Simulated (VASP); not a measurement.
# CmAs (Fm-3m) in VASP: a series of runs, part 2 of 2

VASP 6.6.1. Earlier steps stand in the parts before.

## (4) Single point, PBE+U, collinear spin

This run uses another cell than the first one, of 25.69 Å³/atom.

Contents of INCAR:

```
SYSTEM = CmAs
PREC     = Accurate       ! precision mode
ENCUT    = 500            ! plane-wave cutoff, eV
EDIFF    = 1E-6           ! SCF threshold, eV
ISMEAR   = 0              ! smearing method
SIGMA    = 0.05           ! smearing width, eV
LREAL    = .FALSE.        ! projectors in reciprocal space
LASPH    = .TRUE.         ! aspherical terms in the spheres
NELM     = 200            ! most SCF steps
ALGO     = Normal         ! electronic algorithm
ISIF     = 2              ! what is computed and relaxed
LWAVE    = .FALSE.        ! write WAVECAR
LCHARG   = .FALSE.        ! write CHGCAR
ISPIN    = 2              ! spin polarisation
MAGMOM   = 7.46 -0.13     ! initial moments
LORBIT   = 11             ! projections on sites
LMAXMIX  = 6              ! l up to which the mixer works
LDAU     = .TRUE.         ! DFT+U
LDAUTYPE = 2            
LDAUL    = 3 -1           ! shell
LDAUU    = 2 0            ! U, eV
LDAUJ    = 0 0          
LDAUPRINT= 1            
GGA      = PE             ! functional
NBANDS   = 22             ! bands
GGA_COMPAT= .FALSE.
```

Contents of KPOINTS:

```
regular mesh
0
G
  6 6 6
  0 0 0
```

Contents of POSCAR:

```
CmAs
1.0
    0.0000000000      2.9505396730      2.9505396730
    2.9505396730      0.0000000000      2.9505396730
    2.9505396730      2.9505396730      0.0000000000
Cm As
1 1
Direct
    0.5000000000      0.5000000000      0.5000000000
    0.0000000000      0.0000000000      0.0000000000
```

Potentials or basis: VASP PAW PBE potentials, release 64 (Cm, As).

Run with:

```bash
$ cat potpaw_PBE.64/Cm/POTCAR potpaw_PBE.64/As/POTCAR > POTCAR
$ mpirun -np 1 vasp_std > vasp.out
```

OUTCAR:

```text
SYSTEM = CmAs
   PREC = Accurate
   ENCUT = 500
   EDIFF = 1E-6
   ISMEAR = 0
   LREAL = .FALSE.
   LASPH = .TRUE.
   NELM = 200
   ISIF = 2
   ISPIN = 2
   LORBIT = 11
   GGA = PE

 ion  position               nearest neighbor table
   1  0.500  0.500  0.500-   2 2.95   2 2.95   2 2.95   2 2.95   2 2.95   2 2.95
   2  0.000  0.000  0.000-   1 2.95   1 2.95   1 2.95   1 2.95   1 2.95   1 2.95

  LATTYP: Found a face centered cubic cell.
 ALAT       =     5.9010793460

  Lattice vectors:

 A1 = (   0.0000000000,   2.9505396730,   2.9505396730)
 A2 = (   2.9505396730,   0.0000000000,   2.9505396730)
 A3 = (   2.9505396730,   2.9505396730,   0.0000000000)

Analysis of symmetry for initial positions (statically):
=====================================================================
 Subroutine PRICEL returns:
 Original cell was already a primitive cell.

 Routine SETGRP: Setting up the symmetry group for a
 face centered cubic supercell.

 Subroutine GETGRP returns: Found 48 space group operations
 (whereof 48 operations were pure point group operations)
 out of a pool of 48 trial point group operations.

The static configuration has the point symmetry O_h .

Analysis of symmetry for dynamics (positions and initial velocities):
=====================================================================
 Subroutine PRICEL returns:
 Original cell was already a primitive cell.

 Routine SETGRP: Setting up the symmetry group for a
 face centered cubic supercell.

 Subroutine GETGRP returns: Found 48 space group operations
 (whereof 48 operations were pure point group operations)
 out of a pool of 48 trial point group operations.

The dynamic configuration has the point symmetry O_h .

Analysis of structural, dynamic, and magnetic symmetry:
=====================================================================
 Subroutine PRICEL returns:
 Original cell was already a primitive cell.

 Routine SETGRP: Setting up the symmetry group for a
 face centered cubic supercell.
[... 165 lines left out ...]
  o =  0.0093  v =  0.0000  0.0000  0.0000  0.0000  0.0000  0.0000  0.0000 -0.0180 -0.0000  0.0233 -0.0000 -0.0388 -0.9984 -0.0300      0.0000  0.0000  0.0000  0.0000  0.0000  0.0000  0.0000  0.0000  0.0000  0.0000  0.0000  0.0000  0.0000  0.0000
  o =  0.0093  v =  0.0000  0.0000  0.0000  0.0000  0.0000  0.0000  0.0000  0.0777  0.0000 -0.1004 -0.0000  0.7831 -0.0524  0.6066      0.0000  0.0000  0.0000  0.0000  0.0000  0.0000  0.0000  0.0000  0.0000  0.0000  0.0000  0.0000  0.0000  0.0000
  o =  0.0093  v =  0.0000  0.0000  0.0000  0.0000  0.0000  0.0000  0.0000  0.6072  0.0000 -0.7838 -0.0000 -0.1014 -0.0229 -0.0786      0.0000  0.0000  0.0000  0.0000  0.0000  0.0000  0.0000  0.0000  0.0000  0.0000  0.0000  0.0000  0.0000  0.0000
  o =  0.0268  v =  0.0000  0.0000  0.0000  0.0000  0.0000  0.0000  0.0000  0.0000  0.0000  0.0000 -1.0000 -0.0049  0.0000  0.0064      0.0000  0.0000  0.0000  0.0000  0.0000  0.0000  0.0000  0.0000  0.0000  0.0000  0.0000  0.0000  0.0000  0.0000
  o =  0.0268  v =  0.0000  0.0000  0.0000  0.0000  0.0000  0.0000  0.0000  0.7906 -0.0000  0.6124  0.0000 -0.0000  0.0000  0.0000      0.0000  0.0000  0.0000  0.0000  0.0000  0.0000  0.0000  0.0000  0.0000  0.0000  0.0000  0.0000  0.0000  0.0000
  o =  0.0268  v =  0.0000  0.0000  0.0000  0.0000  0.0000  0.0000  0.0000 -0.0000 -0.0000  0.0000  0.0081 -0.6124 -0.0000  0.7905      0.0000  0.0000  0.0000  0.0000  0.0000  0.0000  0.0000  0.0000  0.0000  0.0000  0.0000  0.0000  0.0000  0.0000
  o =  0.9817  v = -0.0009 -0.0000 -0.0007  0.9977 -0.0419 -0.0000  0.0541  0.0000  0.0000  0.0000  0.0000  0.0000  0.0000  0.0000      0.0000  0.0000  0.0000  0.0000  0.0000  0.0000  0.0000  0.0000  0.0000  0.0000  0.0000  0.0000  0.0000  0.0000
  o =  0.9817  v =  0.7906 -0.0000  0.6124  0.0014  0.0023 -0.0000 -0.0030  0.0000  0.0000  0.0000  0.0000  0.0000  0.0000  0.0000      0.0000  0.0000  0.0000  0.0000  0.0000  0.0000  0.0000  0.0000  0.0000  0.0000  0.0000  0.0000  0.0000  0.0000
  o =  0.9817  v =  0.0031 -0.0000  0.0024 -0.0685 -0.6109  0.0000  0.7887  0.0000  0.0000  0.0000  0.0000  0.0000  0.0000  0.0000      0.0000  0.0000  0.0000  0.0000  0.0000  0.0000  0.0000  0.0000  0.0000  0.0000  0.0000  0.0000  0.0000  0.0000
  o =  0.9842  v =  0.0000  0.0000  0.0000  0.0000  0.0658  0.9965  0.0510  0.0000  0.0000  0.0000  0.0000  0.0000  0.0000  0.0000      0.0000  0.0000  0.0000  0.0000  0.0000  0.0000  0.0000  0.0000  0.0000  0.0000  0.0000  0.0000  0.0000  0.0000
  o =  0.9842  v =  0.6124  0.0000 -0.7906  0.0000  0.0028 -0.0003  0.0022  0.0000  0.0000  0.0000  0.0000  0.0000  0.0000  0.0000      0.0000  0.0000  0.0000  0.0000  0.0000  0.0000  0.0000  0.0000  0.0000  0.0000  0.0000  0.0000  0.0000  0.0000
  o =  0.9842  v = -0.0022 -0.0000  0.0028 -0.0000  0.7878 -0.0833  0.6102  0.0000  0.0000  0.0000  0.0000  0.0000  0.0000  0.0000      0.0000  0.0000  0.0000  0.0000  0.0000  0.0000  0.0000  0.0000  0.0000  0.0000  0.0000  0.0000  0.0000  0.0000
  o =  0.9858  v =  0.0000 -1.0000 -0.0000 -0.0000 -0.0000  0.0000 -0.0000  0.0000  0.0000  0.0000  0.0000  0.0000  0.0000  0.0000      0.0000  0.0000  0.0000  0.0000  0.0000  0.0000  0.0000  0.0000  0.0000  0.0000  0.0000  0.0000  0.0000  0.0000

 number of electron      23.0000002 magnetization       6.9719089

 Free energy of the ion-electron system (eV)
  ---------------------------------------------------
  ext. energy  EPLUGINS =         0.00000000
  ---------------------------------------------------
  free energy    TOTEN  =       -24.79033917 eV

  energy without entropy =      -24.78928261  energy(sigma->0) =      -24.78981089

 E-fermi :   7.4109     XC(G=0): -10.5333

 val. band max:        7.3869971649   @ k =   0.5000   0.5000   0.0000
 cond. band min:       7.4221993737   @ k =   0.1667   0.1667   0.0000
 fundamental gap:      0.0352022088
 Fermi energy:         7.4109090735

 spin component 1

 k-point     1 :       0.0000    0.0000    0.0000
  band No.  band energies     occupation
      1     -44.4378      1.00000
      2     -14.1390      1.00000
      3     -14.1390      1.00000
      4     -14.1390      1.00000
      5      -3.6570      1.00000
      6       3.5241      1.00000
[... 389 lines left out ...]
     21      14.6290      0.00000
     22      17.1972      0.00000
 Fermi energy:         7.4109090735

 spin component 2

 k-point     1 :       0.0000    0.0000    0.0000
  band No.  band energies     occupation
      1     -40.6808      1.00000
      2     -11.3925      1.00000
      3     -11.3925      1.00000
      4     -11.3925      1.00000
      5      -3.6279      1.00000
      6       7.0289      1.00000
[... 389 lines left out ...]
     21      15.5713      0.00000
     22      18.0635      0.00000

------------------------ aborting loop because EDIFF is reached ----------------------------------------

  FORCE on cell =-STRESS in cart. coord.  units (eV):
  Direction    XX          YY          ZZ          XY          YZ          ZX
  --------------------------------------------------------------------------------------
  -------------------------------------------------------------------------------------
  Total        0.5620222      0.5620222      0.5620222      0.0000000      0.0000000      0.0000000
  in kB       17.5278913     17.5278913     17.5278913      0.0000000      0.0000000      0.0000000
  external PRESSURE =      17.5278913 kB  Pullay stress =       0.0000000 kB

 VOLUME and BASIS-vectors are now :
 -----------------------------------------------------------------------------
  energy-cutoff  :      500.00
  volume of cell :       51.37
      direct lattice vectors                 reciprocal lattice vectors
     0.000000000  2.950539673  2.950539673    -0.169460524  0.169460524  0.169460524
     2.950539673  0.000000000  2.950539673     0.169460524 -0.169460524  0.169460524
     2.950539673  2.950539673  0.000000000     0.169460524  0.169460524 -0.169460524

 POSITION                                       TOTAL-FORCE (eV/Angst)
 -----------------------------------------------------------------------------------
      2.95054      2.95054      2.95054         0.000000     -0.000000     -0.000000
      0.00000      0.00000      0.00000        -0.000000      0.000000      0.000000
 -----------------------------------------------------------------------------------
    total drift:                                0.000000     -0.000000      0.000000

  FREE ENERGIE OF THE ION-ELECTRON SYSTEM (eV)
  ---------------------------------------------------
  free  energy   TOTEN  =       -24.7903391683 eV

  energy  without entropy=      -24.7892826122  energy(sigma->0) =      -24.78981089

 total charge

# of ion       s       p       d       f       tot
--------------------------------------------------
    1        2.154   6.262   0.743   6.976  16.136
    2        1.208   1.648   0.018   0.000   2.873
--------------------------------------------------
tot          3.362   7.910   0.761   6.976  19.009

 magnetization (x)

# of ion       s       p       d       f       tot
--------------------------------------------------
    1        0.020  -0.106   0.151   6.762   6.827
    2       -0.012  -0.104   0.007   0.000  -0.109
--------------------------------------------------
tot          0.008  -0.210   0.159   6.762   6.719
```

It took 2.7 min on 1 thread of Intel Xeon 8259CL, shared host; peak memory 0.22 GiB.

What came out:

```yaml
Free_energy: -24.7903 eV
Pressure: 1.8 GPa
Band_gap_on_the_k_mesh: zero (filled and empty bands overlap)
Net_moment: 6.97 μB per cell
Site_moments: Cm +6.83; As -0.11 μB
Valence_electrons_inside_the_program's_atomic_spheres: Cm 16.14; As 2.87
```

Eigenvalues of the final occupation matrices:
```
    site  spin  trace                         eigenvalues
site 1 f     1   6.88  0.98 0.98 0.98 0.98 0.98 0.98 0.99
site 1 f     2   0.11  0.00 0.01 0.01 0.01 0.03 0.03 0.03
```

Caveat: the magnetic or orbital state may not be the lowest; spin-orbit coupling is left out, which moves the levels of the heavy elements; the U is typed as a test and isn't derived for this compound.

## (5) Single point, PBE+U, collinear spin (26.40 Å³/atom)

This run uses another cell than the first one, of 26.40 Å³/atom.

Contents of INCAR:

```
SYSTEM = CmAs
ALGO     = Normal         ! electronic algorithm
EDIFF    = 1E-6           ! SCF threshold, eV
ENCUT    = 500            ! plane-wave cutoff, eV
GGA      = PE             ! functional
GGA_COMPAT= .False.      
ISIF     = 2              ! what is computed and relaxed
ISMEAR   = 0              ! smearing method
ISPIN    = 2              ! spin polarisation
LASPH    = .True.         ! aspherical terms in the spheres
LCHARG   = .False.        ! write CHGCAR
LDAU     = .True.         ! DFT+U
LDAUJ    = 0 0          
LDAUL    = 3 -1           ! shell
LDAUPRINT= 1            
LDAUTYPE = 2            
LDAUU    = 2 0            ! U, eV
LMAXMIX  = 6              ! l up to which the mixer works
LORBIT   = 11             ! projections on sites
LREAL    = .False.        ! projectors in reciprocal space
LWAVE    = .False.        ! write WAVECAR
MAGMOM   = 7.48 -0.13     ! initial moments
NBANDS   = 22             ! bands
NELM     = 200            ! most SCF steps
PREC     = Accurate       ! precision mode
SIGMA    = 0.05           ! smearing width, eV
```

Contents of KPOINTS:

```
k-points
0
Gamma
  6 6 6
  0 0 0
```

Contents of POSCAR:

```
CmAs
1.0
    0.0000000000      2.9775669981      2.9775669981
    2.9775669981      0.0000000000      2.9775669981
    2.9775669981      2.9775669981      0.0000000000
Cm As
1 1
Direct
    0.5000000000      0.5000000000      0.5000000000
    0.0000000000      0.0000000000      0.0000000000
```

Run with:

```bash
$ cat potpaw_PBE.64/Cm/POTCAR potpaw_PBE.64/As/POTCAR > POTCAR
$ mpirun -np 1 vasp_std > vasp.out
```

Wall time 2.9 min (1 thread of Intel Xeon 8259CL, shared host); peak memory 0.24 GiB.

The run converged. Its results:

| Item | Value |
| --- | --- |
| Free energy | -24.7978 eV |
| Pressure | -0.1 GPa |
| Band gap on the k mesh | zero (filled and empty bands overlap) |
| Net moment | 6.98 μB per cell |
| Site moments | Cm +6.83; As -0.11 μB |
| Valence electrons inside the program's atomic spheres | Cm 16.10; As 2.86 |

Levels at points of the mesh, in eV from the Fermi level:
Spin up:
| k point | band 12 | band 13 | band 14 | band 15 | band 16 | band 17 | band 18 | band 19 |
| --- | --- | --- | --- | --- | --- | --- | --- | --- |
| (0.00, 0.00, 0.00) | -3.50 | 1.05 | 1.05 | 1.05 | 1.12 | 1.12 | 1.12 | 2.09 |
| (0.50, 0.00, 0.00) | -3.49 | -3.47 | -2.20 | -2.20 | 3.82 | 3.82 | 3.88 | 4.07 |
| (0.50, 0.50, 0.00) | -3.54 | -2.17 | -0.79 | -0.06 | -0.06 | 2.81 | 3.33 | 4.82 |
Spin down:
```
           k point  band 4  band 5  band 6  band 7  band 8  band 9  band 10  band 11  band 12  band 13
(0.00, 0.00, 0.00)  -18.84  -10.91   -0.35   -0.35   -0.35    1.89     2.07     2.07     2.07     2.42
(0.50, 0.00, 0.00)  -18.87   -9.20   -4.29   -1.92   -1.92    1.72     2.01     2.01     2.25     2.25
(0.50, 0.50, 0.00)  -18.97  -10.06   -1.86   -0.72   -0.72   -0.03     2.12     2.12     2.21     2.21
```

Eigenvalues of the final occupation matrices:
```csv
site,spin,trace,eigenvalues
site 1 f,1,6.89,0.98 0.98 0.98 0.98 0.98 0.98 0.99
site 1 f,2,0.11,0.00 0.01 0.01 0.01 0.03 0.03 0.03
```

Caveat: the magnetic or orbital state may not be the lowest; spin-orbit coupling is left out, which moves the levels of the heavy elements; the U is typed as a test and isn't derived for this compound.

## (6) The runs side by side

| cell | k mesh | gap on the mesh (eV) | pressure (GPa) | moment (μB) |
| --- | --- | --- | --- | --- |
| a = 4.281 Å, angles 60.0°, 2 atoms | 4 × 4 × 4 | none | -2.7 | 7.00 |
| a = 4.144 Å, angles 60.0°, 2 atoms | 6 × 6 × 6 | none | 3.4 | 6.97 |
| a = 4.173 Å, angles 60.0°, 2 atoms | 6 × 6 × 6 | none | 1.8 | 6.97 |
| a = 4.211 Å, angles 60.0°, 2 atoms | 6 × 6 × 6 | none | -0.1 | 6.98 |

Alike in all rows: task single point; level PBE+U; potentials or basis VASP PAW PBE potentials, release 64 (Cm, As); spin collinear; Cm f U = 2.0 eV; cutoff (eV) 500; smearing gaussian 0.05 eV.

Caveats: some runs use coarse meshes; the magnetic or orbital state may not be the lowest; spin-orbit coupling is left out, which moves the levels of the heavy elements; the U is typed as a test and isn't derived for this compound; the cell stands under pressure (at least some runs).

Total energies depend on the potentials used, so only differences within one code and one set of settings carry meaning.

The gap in the log of VASP goes by the Fermi energy; the results here count the filled bands.